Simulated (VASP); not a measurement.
A run of VASP 6.6.1:

The input INCAR:

```
SYSTEM = RbAuBr6
PREC = Accurate ; ENCUT = 400
EDIFF = 1E-6 ; ISMEAR = -1
SIGMA = 0.1 ; LREAL = .False.
LASPH = .True. ; NELM = 120
ALGO = Normal ; ISIF = 2
LWAVE = .False. ; LCHARG = .False.
GGA = PE ; NBANDS = 41
GGA_COMPAT = .False.
```

File KPOINTS:

```
Automatic mesh
0
Gamma
  3 3 3
  0 0 0
```

POSCAR

```
RbAuBr6
1.0
    4.7610396000      2.7487881200      3.0973812200
   -4.7610386900      2.7487868000      3.0973810000
   -0.0000006900     -5.4975755500      3.0973807800
Rb Au Br
1 1 6
Direct
    0.4974685181      0.5066228457      0.4994004573
    0.0034187959      0.0009365651      0.0002117230
    0.2811818753      0.2816537479      0.9446283103
    0.9454892290      0.2830070391      0.2867699697
    0.2824654180      0.9432848874      0.2842108523
    0.0506938729      0.7130622679      0.7105630163
    0.7175057589      0.7143452338      0.0506055902
    0.7169441659      0.0553610426      0.7233412752
```

Potentials or basis: VASP PAW PBE potentials, release 64 (Rb_sv, Au, Br).

Run with:

```sh
$ cat potpaw_PBE.64/Rb_sv/POTCAR potpaw_PBE.64/Au/POTCAR potpaw_PBE.64/Br/POTCAR > POTCAR
$ mpirun -np 1 vasp_std > vasp.out
```

Hardware: 1 thread of Intel(R) Xeon(R) Processor (Emerald Rapids), with other jobs on the host.

Question: How long does it take, and how much memory?

Answer: Wall time 110 s on 1 thread of Intel(R) Xeon(R) Processor (Emerald Rapids), with other jobs on the host, peak memory 0.31 GiB. Counts: scf iterations 15, k points 14.
